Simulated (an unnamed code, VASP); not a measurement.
**Two plane-wave programs on PtSe2**

```xyz
3
Lattice="3.6580 0.0000 0.0000 -1.8290 3.1679 0.0000 0.0000 0.0000 31.1213" Properties=species:S:1:pos:R:3 pbc="T T T"
Se    1.8290    1.0560   14.2821
Se    0.0000    2.1119   16.8391
Pt    0.0000    0.0000   15.5606
```

Alike in both runs: task single point; functional PBE; dispersion D3(BJ); k mesh 9 × 9 × 1; occupations gaussian, width 0.02 eV; no spin polarisation.

|  | VASP | unnamed code |
| --- | --- | --- |
| version | VASP 6.6.1 | unnamed code |
| potentials or method | VASP PAW PBE potentials, release 64 (Se, Pt) | scalar-relativistic, plane waves, PAW |
| plane-wave cutoff (eV) | 400 | 420 |
| valence electrons in the cell | 22 | 50 |

```tsv
	VASP	unnamed code	unnamed code less VASP
gap on the k mesh at the Fermi level (eV)	1.47	1.47	+0.007
least direct gap on the mesh (eV)	1.63	1.64	+0.009
rms of the force components (eV/Å)	0.450	0.448	-0.0019
```

VASP's potentials hold 22 valence electrons a cell and the unnamed code's 50, so a difference there can come from the potentials and not from the codes.

Neither program's run includes spin-orbit coupling.

Run times:

|  | VASP | unnamed code |
| --- | --- | --- |
| wall time | not given | 9.7 s |
| run on | 1 core | 1 thread |
| processor | AMD EPYC (Zen 3) | Arm Neoverse V1 |
| launch command | `mpirun -np 1 vasp_std > vasp.out` | `dft run input.yaml --threads 1 --pin off --max-ram 3072MiB --backend cpu --events-out ev --progress --plain --runs-dir out` |

Each time is that of a single run on a shared host, so it is rough. A run may also have computed things that aren't shown. The unnamed code was a development build. These times show the scale of the cost.
